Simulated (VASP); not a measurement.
Set up this calculation in VASP 6.6.1, as the native input.

```yaml
Task: single point
Functional: PBE
Potentials_or_basis: VASP PAW PBE potentials, release 64 (Mn_pv, S)
Cutoff: 500 eV
k_mesh: 12 × 12 × 12
Occupations: gaussian, width 0.05 eV
Spin: collinear spin, ferromagnetic start
Starting_moments: "[4.68, 0.0] μB"
Dipole_correction: no
Further_INCAR_settings: ALGO = Normal; EDIFF = 1e-06; NBANDS = 20
```

The structure of MnS lies in POSCAR:

```
MnS
1.0
    0.0000000000      2.6122498864      2.6122498864
    2.6122498864      0.0000000000      2.6122498864
    2.6122498864      2.6122498864      0.0000000000
Mn S
1 1
Direct
    0.0000000000      0.0000000000      0.0000000000
    0.5000000000      0.5000000000      0.5000000000
```

One way to write it, as run:

INCAR

```
SYSTEM = MnS
  ALGO = Normal
  EDIFF = 1E-6
  ENCUT = 500
  GGA = PE
  GGA_COMPAT = .FALSE.
  ISIF = 2
  ISMEAR = 0
  ISPIN = 2
  LASPH = .TRUE.
  LCHARG = .FALSE.
  LMAXMIX = 4
  LORBIT = 11
  LREAL = .FALSE.
  LWAVE = .FALSE.
  MAGMOM = 4.68 0
  NBANDS = 20
  NELM = 200
  PREC = Accurate
  SIGMA = 0.05
```

KPOINTS

```
k-points
0
G
  12 12 12
  0 0 0
```

Potentials or basis: VASP PAW PBE potentials, release 64 (Mn_pv, S).

Command:

```bash
$ cat potpaw_PBE.64/Mn_pv/POTCAR potpaw_PBE.64/S/POTCAR > POTCAR
$ mpirun -np 1 vasp_std > vasp.out
```

It gave:

```
Pressure                                              : -2.9 GPa
Net moment                                            : 4.77 μB per cell
Site moments                                          : Mn +4.30; S +0.12 μB
Valence electrons inside the program's atomic spheres : Mn 11.30; S 3.73
```

Caveat: a cell with one magnetic atom can't hold antiferromagnetic order, which such compounds often take.

Run time: 59 s on 1 thread of Intel(R) Xeon(R) Processor (Emerald Rapids) (shared host), peak memory 0.22 GiB.
